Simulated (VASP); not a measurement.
# Te in VASP: a series of runs, part 2 of 2

VASP 6.6.1.

## 3. Single point, PBE

This run uses another cell than the first one.

Input file INCAR:

```
SYSTEM = Te
  PREC = Accurate
  ENCUT = 400
  EDIFF = 1E-6
  ISMEAR = 0
  SIGMA = 0.1
  LREAL = .False.
  LASPH = .True.
  NELM = 120
  ALGO = Normal
  ISIF = 2
  LWAVE = .False.
  LCHARG = .False.
  LDIPOL = .True.
  IDIPOL = 3
  DIPOL = 0.5 0.5 0.500
  GGA = PE
  NBANDS = 16
  GGA_COMPAT = .False.
  NELMDL = -8
```

Input file KPOINTS:

```
regular mesh
0
Gamma
  3 3 1
  0 0 0
```

Input file POSCAR:

```
Te
1.0
    6.7378720000      0.0000000000      0.0000000000
   -3.3689360000      5.8351680000      0.0000000000
    0.0000000000      0.0000000000     14.0000000000
Te
3
Direct
    0.5000000000      0.0000000000      0.5000000000
    0.0000000000      0.5000000000      0.5000000000
    0.5000000000      0.5000000000      0.5000000000
```

Potentials or basis: VASP PAW PBE potentials, release 64 (Te).

The run is started by

```console
> cat potpaw_PBE.64/Te/POTCAR > POTCAR
> mpirun -np 1 vasp_std > vasp.out
```

OUTCAR:

```text
SYSTEM = Te
   PREC = Accurate
   ENCUT = 400
   EDIFF = 1E-6
   ISMEAR = 0
   LREAL = .False.
   LASPH = .True.
   NELM = 120
   ISIF = 2
   GGA = PE
   NELMDL = -8

 ion  position               nearest neighbor table
   1  0.500  0.000  0.500-   2 3.37   3 3.37   3 3.37   2 3.37
   2  0.000  0.500  0.500-   1 3.37   1 3.37   3 3.37   3 3.37
   3  0.500  0.500  0.500-   1 3.37   1 3.37   2 3.37   2 3.37

  LATTYP: Found a hexagonal cell.
 ALAT       =     6.7378720000
 C/A-ratio  =     2.0778073552

  Lattice vectors:

 A1 = (   6.7378720000,   0.0000000000,   0.0000000000)
 A2 = (  -3.3689360000,   5.8351680000,   0.0000000000)
 A3 = (   0.0000000000,   0.0000000000,  14.0000000000)

Analysis of symmetry for initial positions (statically):
=====================================================================
 Subroutine PRICEL returns:
 Original cell was already a primitive cell.

 Routine SETGRP: Setting up the symmetry group for a
 hexagonal supercell.

 Subroutine GETGRP returns: Found 24 space group operations
 (whereof 24 operations were pure point group operations)
 out of a pool of 24 trial point group operations.

The static configuration has the point symmetry D_6h.

Analysis of symmetry for dynamics (positions and initial velocities):
=====================================================================
 Subroutine PRICEL returns:
 Original cell was already a primitive cell.

 Routine SETGRP: Setting up the symmetry group for a
 hexagonal supercell.

 Subroutine GETGRP returns: Found 24 space group operations
 (whereof 24 operations were pure point group operations)
 out of a pool of 24 trial point group operations.

The dynamic configuration has the point symmetry D_6h.

 Subroutine INISYM returns: Found 24 space group operations
 (whereof 24 operations are pure point group operations),
 and found     1 'primitive' translations

[... 99 lines left out ...]
   GGA     = PE    functional components
   LHFCALC =     F    Hartree Fock is set to
   AEXX    =    0.0000 exact exchange contribution
   IVDW    =     0    specifies the selected vdW correction
   LEPSILON=     F    determine dielectric tensor
   LRPA    =     F    only Hartree local field effects (RPA)
 non-spin polarized calculation
 Gauss-broadening in eV      SIGMA  =   0.10
  energy-cutoff  :      400.00
  volume of cell :      550.43
 maximum number of plane-waves:     10017
 NGX is ok and might be reduce to    48

 number of electron      17.9999998 magnetization

 dipolmoment           0.000000      0.000000      0.000000 electrons x Angstroem

 Free energy of the ion-electron system (eV)
  ---------------------------------------------------
  ext. energy  EPLUGINS =         0.00000000
  ---------------------------------------------------
  free energy    TOTEN  =        -6.94940951 eV

  energy without entropy =       -6.87556175  energy(sigma->0) =       -6.91248563

 E-fermi :  -3.6033     XC(G=0):  -2.6326

 val. band max:       -3.6114843180   @ k =   0.3333   0.3333   0.0000
 cond. band min:      -3.4423461333   @ k =   0.3333  -0.0000   0.0000
 fundamental gap:      0.1691381848
 Fermi energy:        -3.6032547802

 k-point     1 :       0.0000    0.0000    0.0000
  band No.  band energies     occupation
      1     -15.0966      2.00000
      2     -13.1927      2.00000
      3     -13.1927      2.00000
      4      -8.1195      2.00000
      5      -6.2580      2.00000
      6      -6.2580      2.00000
[... 34 lines left out ...]
      3     -13.2635      2.00000
      4      -6.0440      2.00000
      5      -6.0440      2.00000
      6      -5.5680      2.00000
[... 8 lines left out ...]
     15       2.2674      0.00000
     16       2.4526      0.00000

------------------------ aborting loop because EDIFF is reached ----------------------------------------

 vacuum level on the upper side and lower side of the slab       (xc-potential included)        -0.005        -0.005

  FORCE on cell =-STRESS in cart. coord.  units (eV):
  Direction    XX          YY          ZZ          XY          YZ          ZX
  --------------------------------------------------------------------------------------
  -------------------------------------------------------------------------------------
  Total       -7.4607919     -7.4607910     -0.0112281      0.0000000     -0.0000000      0.0000000
  in kB      -21.7165759    -21.7165735     -0.0326824      0.0000000     -0.0000000      0.0000000
  external PRESSURE =     -14.4886106 kB  Pullay stress =       0.0000000 kB

 VOLUME and BASIS-vectors are now :
 -----------------------------------------------------------------------------
  energy-cutoff  :      400.00
  volume of cell :      550.43
      direct lattice vectors                 reciprocal lattice vectors
     6.737872000  0.000000000  0.000000000     0.148414811  0.085687336  0.000000000
    -3.368936000  5.835168000  0.000000000     0.000000000  0.171374672  0.000000000
     0.000000000  0.000000000 14.000000000     0.000000000  0.000000000  0.071428571

 POSITION                                       TOTAL-FORCE (eV/Angst)
 -----------------------------------------------------------------------------------
      3.36894      0.00000      7.00000        -0.000000      0.000000      0.000000
     -1.68447      2.91758      7.00000         0.000000      0.000000      0.000000
      1.68447      2.91758      7.00000         0.000000      0.000000      0.000000
 -----------------------------------------------------------------------------------
    total drift:                               -0.000000     -0.000000     -0.000000

  FREE ENERGIE OF THE ION-ELECTRON SYSTEM (eV)
  ---------------------------------------------------
  free  energy   TOTEN  =        -6.9494095056 eV

  energy  without entropy=       -6.8755617520  energy(sigma->0) =       -6.91248563

 vacuum level on the upper side and lower side of the slab         2.071         2.071
```

OSZICAR:

```text
N       E                     dE             d eps       ncg     rms          rms(c)
DAV:   1     0.959006455917E+02    0.95901E+02   -0.38648E+03    96   0.565E+02
DAV:   2     0.633021903204E+01   -0.89570E+02   -0.86392E+02   152   0.108E+02
DAV:   3    -0.679210279208E+01   -0.13122E+02   -0.13035E+02   112   0.474E+01
[... 16 lines left out ...]
DAV:  20    -0.694943386834E+01    0.38734E-05   -0.12170E-05   112   0.170E-02    0.362E-02
DAV:  21    -0.694940643591E+01    0.27432E-04   -0.56629E-05   120   0.319E-02    0.103E-02
DAV:  22    -0.694941295208E+01   -0.65162E-05   -0.30381E-06   112   0.915E-03    0.150E-02
DAV:  23    -0.694940940899E+01    0.35431E-05   -0.37914E-06    96   0.823E-03    0.401E-03
DAV:  24    -0.694940950559E+01   -0.96597E-07   -0.32363E-07    88   0.302E-03
   1 F= -.69494095E+01 E0= -.69124856E+01  d E =-.738478E-01
```

stdout:

```text
POSCAR found type information on POSCAR Te
 POSCAR found :  1 types and       3 ions
 scaLAPACK will be used
 LDA part: xc-table for (Slater+PW92), standard interpolation
 POSCAR, INCAR and KPOINTS ok, starting setup
 FFT: planning ... GRIDC
 FFT: planning ... GRID_SOFT
 FFT: planning ... GRID
 WAVECAR not read
 entering main loop
```

Run time: 66 s. Hardware: 1 thread of Intel Xeon 8481C, shared host; peak memory 0.5 GiB.

What came out:

```yaml
Free_energy: -6.9494 eV
Band_gap_on_the_k_mesh: 0.01 eV (least direct gap 0.09 eV)
```

Levels at points of the mesh, in eV from the valence-band top:
```tsv
k point	band 5	band 6	band 7	band 8	band 9	band 10	band 11	band 12	band 13	band 14
(0.00, 0.00, 0.00)	-2.63	-2.63	-1.84	0.00	0.00	1.59	2.39	2.39	4.03	4.92
```

Caveat: spin-orbit coupling is left out, which moves the levels of the heavy elements.

The gap in the log of VASP goes by the Fermi energy; the results here count the filled bands.